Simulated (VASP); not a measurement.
Set up this calculation in VASP 6.6.1, as the native input.

```yaml
Task: single point
Functional: r2SCAN
Potentials_or_basis: VASP PAW PBE potentials, release 64 (S, Zn)
Cutoff: 550 eV
k_mesh: 12 × 12 × 12
Occupations: gaussian, width 0.05 eV
Spin: no spin polarisation
Dipole_correction: no
Further_INCAR_settings: ALGO = Normal; EDIFF = 1e-06; NBANDS = 16
```

The system is ZnS.

```
S Zn
1.0
     0.00000    2.46165    2.46165
     2.46165    0.00000    2.46165
     2.46165    2.46165    0.00000
S Zn
1 1
Direct
  0.00000 0.00000 0.00000
  0.50000 0.50000 0.50000
```

These files were run (other wordings do the same):

POSCAR

```
ZnS
1.0
    0.0000000000      2.4616497964      2.4616497964
    2.4616497964      0.0000000000      2.4616497964
    2.4616497964      2.4616497964      0.0000000000
S Zn
1 1
Direct
    0.0000000000      0.0000000000      0.0000000000
    0.5000000000      0.5000000000      0.5000000000
```

INCAR.step1

```
SYSTEM = ZnS
PREC = Accurate
ENCUT = 550
ISMEAR = 0
SIGMA = 0.05
LREAL = .FALSE.
LASPH = .TRUE.
NELM = 120
NBANDS = 16
GGA = PE
ALGO = Normal
EDIFF = 1E-5
LWAVE = .TRUE.
LCHARG = .FALSE.
GGA_COMPAT = .FALSE.
```

INCAR.step2

```
SYSTEM = ZnS
PREC = Accurate
ENCUT = 550
EDIFF = 1E-6
ISMEAR = 0
SIGMA = 0.05
LREAL = .FALSE.
LASPH = .TRUE.
NELM = 120
ALGO = Normal
ISIF = 2
LWAVE = .FALSE.
LCHARG = .FALSE.
METAGGA = R2SCAN
LMIXTAU = .TRUE.
NBANDS = 16
ISTART = 1
GGA_COMPAT = .FALSE.
```

KPOINTS

```
regular mesh
0
G
  12 12 12
  0 0 0
```

Potentials or basis: VASP PAW PBE potentials, release 64 (S, Zn).

Launch:

```sh
$ cat potpaw_PBE.64/S/POTCAR potpaw_PBE.64/Zn/POTCAR > POTCAR
$ cp INCAR.step1 INCAR
$ mpirun -np 1 vasp_std > vasp.out
$ cp INCAR.step2 INCAR
$ mpirun -np 1 vasp_std > vasp.out
```

It gave:

```
Pressure               : 9.8 GPa
Band gap on the k mesh : 0.13 eV (least direct gap 3.13 eV)
```

Caveat: the cell stands under pressure; semilocal functionals underestimate gaps, and a narrow one can read as zero; the PAW data sets were made with another functional, which shifts forces and pressure a little.

Wall time 4.2 min on 1 thread of Intel Xeon 8259CL (shared host), peak memory 0.15 GiB.
